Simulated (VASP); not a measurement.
The system is Cs2SnI6.

```xyz
9
Lattice="0.0000 6.0186 6.0186 6.0186 0.0000 6.0186 6.0186 6.0186 0.0000" Properties=species:S:1:pos:R:3 pbc="T T T"
Cs    3.0093    3.0093    3.0093
Cs    9.0278    9.0278    9.0278
Sn    0.0000    0.0000    0.0000
I     2.9111    6.0186    6.0186
I     6.0186    2.9111    6.0186
I     9.1260    6.0186    6.0186
I     6.0186    9.1260    6.0186
I     6.0186    6.0186    2.9111
I     6.0186    6.0186    9.1260
```

| Quantity | Value |
| --- | --- |
| Program | VASP 6.6.1 |
| Task | relaxation of cell and atoms |
| Functional | PBE |
| Dispersion | D3(BJ) |
| Potentials or basis | VASP PAW PBE potentials, release 64 (Cs_sv, Sn_d, I) |
| Cutoff | 500 eV |
| k mesh | 6 × 6 × 6 |
| Occupations | gaussian, width 0.01 eV |
| Spin | no spin polarisation |

At the start: pressure -0.8 GPa; volume 48.45 Å³/atom.

Where does the relaxation end?

Over 10 steps the energy falls by 13.4 meV/atom and the volume is 43.84 Å³/atom (-9.5 %); space group Fm-3m (No. 225, to 0.1 Å) before and after.

Step by step:
```
step  energy change (eV)  largest force (eV/Å)  pressure (GPa)  volume (Å³)
   1              0.0000                0.0010           -0.82       436.02
   2             -0.0521                0.1954           -0.23       420.50
   3             -0.0557                0.2651           -0.01       415.56
   4             -0.0758                0.2240           -0.01       411.54
   5             -0.1141                0.0993            0.05       399.63
   6             -0.0743                0.1638            0.39       376.52
   7             -0.1195                0.0535            0.11       394.04
   8             -0.1197                0.0358            0.13       392.42
   9             -0.1196                0.0379           -0.13       396.91
  10             -0.1207                0.0001            0.00       394.57
```

Final structure:
```
Cs Sn I
1.0
     0.00000    5.82145    5.82145
     5.82145    0.00000    5.82145
     5.82145    5.82145    0.00000
Cs Sn I
2 1 6
Direct
  0.25000 0.25000 0.25000
  0.75000 0.75000 0.75000
  0.00000 0.00000 0.00000
  0.75140 0.24860 0.24860
  0.24860 0.75140 0.24860
  0.24860 0.75140 0.75140
  0.75140 0.24860 0.75140
  0.24860 0.24860 0.75140
  0.75140 0.75140 0.24860
```

A run of the PBE+D3(BJ) cell relaxation behind this (9 atoms in its input) took 29 min on one MPI rank of Intel Xeon 6975P-C (Granite Rapids). Command: `mpirun -np 1 vasp_std > vasp.out`. The host was shared with other jobs.
